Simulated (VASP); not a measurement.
# TiCo2 (I4_1/amd) in VASP: notebook

Runs on TiCo2. Level: PBEsol. Tasks: single point.

All numbers are computed with VASP 6.6.1; they aren't measurements. Logs are shortened: lines on timing, memory, paths and dates and some standing lists are left out, and cuts for length are marked.

**1. The cell of the first run**

The structure is tetragonal, space group I4_1/amd (No. 141). The conventional cell has a = 4.633 Å, b = 4.633 Å, c = 6.028 Å, α = 90.00°, β = 90.00°, γ = 90.00°. Within 3.4 Å of Ti (site symmetry -4m2) lie 12 Co at 2.54 to 2.70 Å and 4 Ti at 2.76 Å. Co (site symmetry 2/m) has 6 Co at 2.23 to 2.32 Å and 6 Ti at 2.54 to 2.70 Å within 2.9 Å.

**2. Single point, PBEsol (strain +0.000 along x and y, -0.080 along z)**

INCAR reads:

```
SYSTEM = TiCo2
PREC = Accurate
ENCUT = 520
EDIFF = 1E-6
ISMEAR = 0
SIGMA = 0.15
LREAL = .FALSE.
LASPH = .TRUE.
NELM = 60
ALGO = Fast
ISIF = 2
LWAVE = .FALSE.
LCHARG = .FALSE.
GGA = PS
NBANDS = 39
```

KPOINTS reads:

```
regular mesh
0
G
  12 12 12
  0 0 0
```

POSCAR reads:

```
TiCo2
1.0
    0.0000000000      3.2763183196      3.0142128540
    3.2763183196      0.0000000000      3.0142128540
    3.2763183196      3.2763183196      0.0000000000
Ti Co
2 4
Direct
    0.5000000000      0.5000000000      0.5000000000
    0.7500000000      0.7500000000      0.7500000000
    0.1250000000      0.1250000000      0.1250000000
    0.6250000000      0.1250000000      0.1250000000
    0.1250000000      0.1250000000      0.6250000000
    0.1250000000      0.6250000000      0.1250000000
```

Potentials or basis: VASP PAW PBE potentials, release 64 (Ti_sv, Co).

The run is started by

```
cat potpaw_PBE.64/Ti_sv/POTCAR potpaw_PBE.64/Co/POTCAR > POTCAR
mpirun -np 1 vasp_std > vasp.out
```

OUTCAR:

```text
SYSTEM = TiCo2
   PREC = Accurate
   ENCUT = 520
   EDIFF = 1E-6
   ISMEAR = 0
   LREAL = .FALSE.
   LASPH = .TRUE.
   NELM = 60
   ISIF = 2
   GGA = PS

 ion  position               nearest neighbor table
   1  0.500  0.500  0.500-   6 2.54   4 2.54   3 2.54   5 2.54   5 2.70   5 2.70   3 2.70   4 2.70
                             6 2.70   4 2.70   3 2.70   6 2.70   2 2.76   2 2.76   2 2.76   2 2.76
   2  0.750  0.750  0.750-   5 2.54   3 2.54   4 2.54   6 2.54   4 2.70   6 2.70   3 2.70   6 2.70
                             5 2.70   3 2.70   5 2.70   4 2.70   1 2.76   1 2.76   1 2.76   1 2.76
   3  0.125  0.125  0.125-   4 2.23   6 2.23   6 2.23   4 2.23   5 2.32   5 2.32   1 2.54   2 2.54
                             1 2.70   2 2.70   1 2.70   2 2.70
   4  0.625  0.125  0.125-   3 2.23   5 2.23   3 2.23   5 2.23   6 2.32   6 2.32   2 2.54   1 2.54
                             2 2.70   1 2.70   1 2.70   2 2.70
   5  0.125  0.125  0.625-   4 2.23   6 2.23   6 2.23   4 2.23   3 2.32   3 2.32   1 2.54   2 2.54
                             1 2.70   2 2.70   1 2.70   2 2.70
   6  0.125  0.625  0.125-   3 2.23   5 2.23   3 2.23   5 2.23   4 2.32   4 2.32   1 2.54   2 2.54
                             2 2.70   1 2.70   1 2.70   2 2.70

  LATTYP: Found a body centered tetragonal cell.
 ALAT       =     4.6334138022
 C/A-ratio  =     1.3010764774

  Lattice vectors:

 A1 = (   0.0000000000,  -3.2763183196,  -3.0142128540)
 A2 = (   0.0000000000,   3.2763183196,  -3.0142128540)
 A3 = (   3.2763183196,   0.0000000000,   3.0142128540)

Analysis of symmetry for initial positions (statically):
=====================================================================
 Subroutine PRICEL returns:
 Original cell was already a primitive cell.

 Routine SETGRP: Setting up the symmetry group for a
 body centered tetragonal supercell.

 Subroutine GETGRP returns: Found 16 space group operations
 (whereof  8 operations were pure point group operations)
 out of a pool of 16 trial point group operations.

The static configuration has the point symmetry D_2d.
 The point group associated with its full space group is D_4h.

Analysis of symmetry for dynamics (positions and initial velocities):
=====================================================================
 Subroutine PRICEL returns:
 Original cell was already a primitive cell.

 Routine SETGRP: Setting up the symmetry group for a
 body centered tetragonal supercell.

 Subroutine GETGRP returns: Found 16 space group operations
 (whereof  8 operations were pure point group operations)
 out of a pool of 16 trial point group operations.

The dynamic configuration has the point symmetry D_2d.
 The point group associated with its full space group is D_4h.

 Subroutine INISYM returns: Found 16 space group operations
 (whereof  8 operations are pure point group operations),
 and found     1 'primitive' translations

----------------------------------------------------------------------------------------

                                     Primitive cell

  volume of cell :      64.7107

  direct lattice vectors                    reciprocal lattice vectors
     0.000000000  3.276318320  3.014212854    -0.152610324  0.152610324  0.165880787
     3.276318320  0.000000000  3.014212854     0.152610324 -0.152610324  0.165880787
     3.276318320  3.276318320  0.000000000     0.152610324  0.152610324 -0.165880787

  length of vectors
     4.451936754  4.451936754  4.633413802     0.272206277  0.272206277  0.272206277

  position of ions in fractional coordinates (direct lattice)
     0.500000000  0.500000000  0.500000000
     0.750000000  0.750000000  0.750000000
     0.125000000  0.125000000  0.125000000
     0.625000000  0.125000000  0.125000000
     0.125000000  0.125000000  0.625000000
     0.125000000  0.625000000  0.125000000

  ion indices of the primitive-cell ions
   primitive index   ion index
                 1           1
                 2           2
                 3           3
                 4           4
                 5           5
                 6           6

----------------------------------------------------------------------------------------

 KPOINTS: regular mesh

Automatic generation of k-mesh.
 Grid dimensions read from file:
 generate k-points for:   12   12   12

 Generating k-lattice:

  Cartesian coordinates                     Fractional coordinates (reciprocal lattice)
    -0.012717527  0.012717527  0.013823399     0.083333333  0.000000000  0.000000000
     0.012717527 -0.012717527  0.013823399     0.000000000  0.083333333  0.000000000
     0.012717527  0.012717527 -0.013823399    -0.000000000 -0.000000000  0.083333333

  Length of vectors
     0.022683856  0.022683856  0.022683856

  Shift w.r.t. Gamma in fractional coordinates (k-lattice)
     0.000000000  0.000000000  0.000000000

 Subroutine IBZKPT returns following result:
 ===========================================

 Found    163 irreducible k-points:

 Following reciprocal coordinates:
            Coordinates               Weight
  0.000000  0.000000  0.000000      1.000000
  0.083333  0.000000  0.000000      8.000000
  0.166667  0.000000  0.000000      8.000000
  0.250000 -0.000000  0.000000      8.000000
  0.333333  0.000000  0.000000      8.000000
  0.416667  0.000000  0.000000      8.000000
[... 16 lines left out ...]
  0.500000  0.166667  0.000000      8.000000
 -0.416667  0.166667  0.000000      8.000000
 [... further k-points ...]
   k-points           NKPTS =    163   k-points in BZ     NKDIM =    163   number of bands    NBANDS=     39
   number of dos      NEDOS =    301   number of ions     NIONS =      6
   total plane-waves  NPLWV =  46656
   dimension x,y,z NGX =    36 NGY =   36 NGZ =   36
   dimension x,y,z NGXF=    72 NGYF=   72 NGZF=   72
   ions per type =               2   4
   NGX,Y,Z   is equivalent  to a cutoff of  13.44, 13.44, 12.92 a.u.
   NGXF,Y,Z  is equivalent  to a cutoff of  26.89, 26.89, 25.83 a.u.
 SYSTEM =  TiCo2
   PREC   = accura    normal or accurate (medium, high low for compatibility)
   ISTART =      0    job   : 0-new  1-cont  2-samecut
   ICHARG =      2    charge: 1-file 2-atom 10-const
   ISPIN  =      1    spin polarized calculation?
   LNONCOLLINEAR =      F non collinear calculations
   LSORBIT =      F    spin-orbit coupling
   LASPH  =      T    aspherical Exc in radial PAW
   ENCUT  =  520.0 eV  38.22 Ry    6.18 a.u.   8.28  8.28  8.62*2*pi/ulx,y,z
   NELM   =     60;   NELMIN=  2; NELMDL= -5     # of ELM steps
   EDIFF  = 0.1E-05   stopping-criterion for ELM
   LREAL  =      F    real-space projection
   EDIFFG = 0.1E-04   stopping-criterion for IOM
   NSW    =      0    number of steps for IOM
   IBRION =     -1    ionic relax: 0-MD 1-quasi-New 2-CG
   NFREE  =      0    steps in history (QN), initial steepest desc. (CG)
   ISIF   =      2    stress and relaxation
   ISYM   =      2    0-nonsym 1-usesym 2-fastsym
   POTIM  = 0.5000    time-step for ionic-motion
   TEBEG  =    0.0;   TEEND  =   0.0 temperature during run
   PSTRESS=    0.0 pullay stress
   NELECT =      60.0000    total number of electrons
   NUPDOWN=      -1.0000    fix difference up-down
   EMIN   =  10.00;   EMAX   =-10.00  energy-range for DOS
   EFERMI =   0.00;   METHOD = LEGACY
   ISMEAR =     0;   SIGMA  =   0.15  broadening in eV -4-tet -1-fermi 0-gaus
   EFERMI_NEDOS =   21; number of points for ismear=-14 and -15
   IALGO  =     68    algorithm
   IMIX   =      4    mixing-type and parameters
     AMIX     =   0.40;   BMIX     =  1.00
     AMIX_MAG =   1.60;   BMIX_MAG =  1.00
  volume/ion in A,a.u.               =      10.79        72.78
  Fermi-wavevector in a.u.,A,eV,Ry     =   1.596369  3.016700 34.672994  2.548393
  Thomas-Fermi vector in A             =   2.694142
   LORBIT       =      0    0 simple, 1 ext, 2 COOP (PROOUT), +10 PAW based schemes
   GGA     = PS    functional components
   LHFCALC =     F    Hartree Fock is set to
   AEXX    =    0.0000 exact exchange contribution
   IVDW    =     0    specifies the selected vdW correction
   LEPSILON=     F    determine dielectric tensor
   LRPA    =     F    only Hartree local field effects (RPA)
 non-spin polarized calculation
 RMM-DIIS sequential band-by-band and
 Gauss-broadening in eV      SIGMA  =   0.15
  energy-cutoff  :      520.00
  volume of cell :       64.71
 maximum number of plane-waves:      1771
 NGX is ok and might be reduce to    36
   NGX = 17   NGY = 17   NGZ = 17

 number of electron      60.0000004 magnetization

 Free energy of the ion-electron system (eV)
  ---------------------------------------------------
  ext. energy  EPLUGINS =         0.00000000
  ---------------------------------------------------
  free energy    TOTEN  =       -49.21050518 eV

  energy without entropy =      -49.12236236  energy(sigma->0) =      -49.16643377

 E-fermi :  11.8757     XC(G=0): -13.8017

 val. band max:       11.8751187898   @ k =  -0.1667   0.0833   0.2500
 cond. band min:      11.8765360462   @ k =  -0.2500   0.0000   0.0833
 fundamental gap:      0.0014172564
 Fermi energy:        11.8756891772

 k-point     1 :       0.0000    0.0000    0.0000
  band No.  band energies     occupation
      1     -44.8404      2.00000
      2     -44.6894      2.00000
      3     -21.3140      2.00000
      4     -21.3140      2.00000
      5     -21.2860      2.00000
      6     -21.0309      2.00000
[... 31 lines left out ...]
     38      13.5753      0.00000
     39      14.8205      0.00000

 k-point     2 :       0.0833    0.0000    0.0000
  band No.  band energies     occupation
      1     -44.8384      2.00000
      2     -44.6914      2.00000
      3     -21.3162      2.00000
      4     -21.3138      2.00000
      5     -21.2874      2.00000
      6     -21.0296      2.00000
[... 913 lines left out ...]
     38      13.9834      0.00000
     39      14.6618      0.00000

 k-point    24 :      -0.4167    0.1667    0.0000
  band No.  band energies     occupation
      1     -44.7958      2.00000
      2     -44.7335      2.00000
      3     -21.3596      2.00000
      4     -21.3519      2.00000
      5     -21.2581      2.00000
      6     -21.0596      2.00000
[... 31 lines left out ...]
     38      13.8467      0.00000
     39      14.6243      0.00000

 [... further k-points ...]

------------------------ aborting loop because EDIFF is reached ----------------------------------------

  FORCE on cell =-STRESS in cart. coord.  units (eV):
  Direction    XX          YY          ZZ          XY          YZ          ZX
  --------------------------------------------------------------------------------------
  -------------------------------------------------------------------------------------
  Total        6.8949212      6.8949212     14.0476184      0.0000000      0.0000000     -0.0000000
  in kB      170.7118996    170.7118996    347.8060967      0.0000000      0.0000000     -0.0000000
  external PRESSURE =     229.7432987 kB  Pullay stress =       0.0000000 kB

 VOLUME and BASIS-vectors are now :
 -----------------------------------------------------------------------------
  energy-cutoff  :      520.00
  volume of cell :       64.71
      direct lattice vectors                 reciprocal lattice vectors
     0.000000000  3.276318320  3.014212854    -0.152610324  0.152610324  0.165880787
     3.276318320  0.000000000  3.014212854     0.152610324 -0.152610324  0.165880787
     3.276318320  3.276318320  0.000000000     0.152610324  0.152610324 -0.165880787

 POSITION                                       TOTAL-FORCE (eV/Angst)
 -----------------------------------------------------------------------------------
      3.27632      3.27632      3.01421         0.000000      0.000000     -0.000000
      4.91448      4.91448      4.52132        -0.000000     -0.000000      0.000000
      0.81908      0.81908      0.75355        -0.000000      0.000000      0.000000
      0.81908      2.45724      2.26066        -0.000000      0.000000      0.000000
      2.45724      2.45724      0.75355         0.000000      0.000000      0.000000
      2.45724      0.81908      2.26066        -0.000000      0.000000      0.000000
 -----------------------------------------------------------------------------------
    total drift:                                0.000000      0.000000      0.000000

  FREE ENERGIE OF THE ION-ELECTRON SYSTEM (eV)
  ---------------------------------------------------
  free  energy   TOTEN  =       -49.2105051760 eV

  energy  without entropy=      -49.1223623561  energy(sigma->0) =      -49.16643377
```

Wall time 12 min (1 thread of AMD EPYC 9R45 (Zen 5), shared host); peak memory 0.42 GiB.

Results:

```
Free energy            : -49.2105 eV
Pressure               : 23.0 GPa
Band gap on the k mesh : zero (bands 30 and 31 overlap by 0.72 eV)
```

Levels at points of the mesh, in eV from the Fermi level:
```
           k point  band 27  band 28  band 29  band 30  band 31  band 32  band 33  band 34
(0.00, 0.00, 0.00)    -0.77    -0.64    -0.60    -0.49    -0.49     0.85     0.85     1.05
(0.50, 0.00, 0.00)    -0.61    -0.48    -0.35     0.04     0.11     0.56     0.64     0.91
(0.50, 0.50, 0.00)    -0.88    -0.88    -0.79    -0.79     0.08     0.08     1.11     1.11
(0.50, 0.00, 0.50)    -0.58    -0.58    -0.56    -0.56    -0.02    -0.02     0.92     0.92
```

Caveat: the cell differs from its parent crystal (strain +0.000 along x and y, -0.080 along z); the stress differs along the axes, from 17 to 35 GPa; the PAW data sets were made with another functional, which shifts forces and pressure a little; the run has no spin polarisation. Spin polarisation is off, so any magnetic state and its effect on volume and gap are missing.

**3. Single point, PBEsol (strain +0.000 along x and y, -0.040 along z)**

INCAR reads:

```
ALGO = Fast
EDIFF = 1E-6
ENCUT = 520
GGA = PS
ISIF = 2
ISMEAR = 0
LASPH = T
LCHARG = F
LREAL = F
LWAVE = F
NBANDS = 39
NELM = 60
PREC = Accurate
SIGMA = 0.15
```

KPOINTS reads:

```
k-points
0
Gamma
  12 12 12
```

POSCAR: that of step 2 with these lines changed.

```diff
@@ -2,4 +2,4 @@
 1.0
-    0.0000000000      3.2763183196      3.0142128540
-    3.2763183196      0.0000000000      3.0142128540
+    0.0000000000      3.2763183196      3.1452655868
+    3.2763183196      0.0000000000      3.1452655868
     3.2763183196      3.2763183196      0.0000000000
```

Potentials or basis: VASP PAW PBE potentials, release 64 (Ti_sv, Co).

The run is started by

```
cat potpaw_PBE.64/Ti_sv/POTCAR potpaw_PBE.64/Co/POTCAR > POTCAR
mpirun -np 1 vasp_std > vasp.out
```

Wall time 12 min (1 thread of AMD EPYC 9R45 (Zen 5), shared host); peak memory 0.44 GiB.

Results (log left out):

* Free energy: -49.6459 eV
* Pressure: 9.7 GPa
* Band gap on the k mesh: zero (bands 30 and 31 overlap by 0.78 eV)

Stress tensor (GPa, compression positive):
```
 6.95  0.00  0.00
 0.00  6.95  0.00
 0.00  0.00 15.30
```

Levels at points of the mesh, in eV from the Fermi level:
```
           k point  band 27  band 28  band 29  band 30  band 31  band 32  band 33  band 34
(0.00, 0.00, 0.00)    -0.69    -0.68    -0.64    -0.53    -0.53     0.86     0.86     0.98
(0.50, 0.00, 0.00)    -0.65    -0.44    -0.36     0.10     0.14     0.58     0.60     0.90
(0.50, 0.50, 0.00)    -0.72    -0.72    -0.65    -0.65     0.02     0.02     1.02     1.02
(0.50, 0.00, 0.50)    -0.57    -0.57    -0.54    -0.54    -0.04    -0.04     0.94     0.94
```

Caveat: the cell differs from its parent crystal (strain +0.000 along x and y, -0.040 along z); the stress differs along the axes, from 7 to 15 GPa; the PAW data sets were made with another functional, which shifts forces and pressure a little; the run has no spin polarisation. Spin polarisation is off, so any magnetic state and its effect on volume and gap are missing.
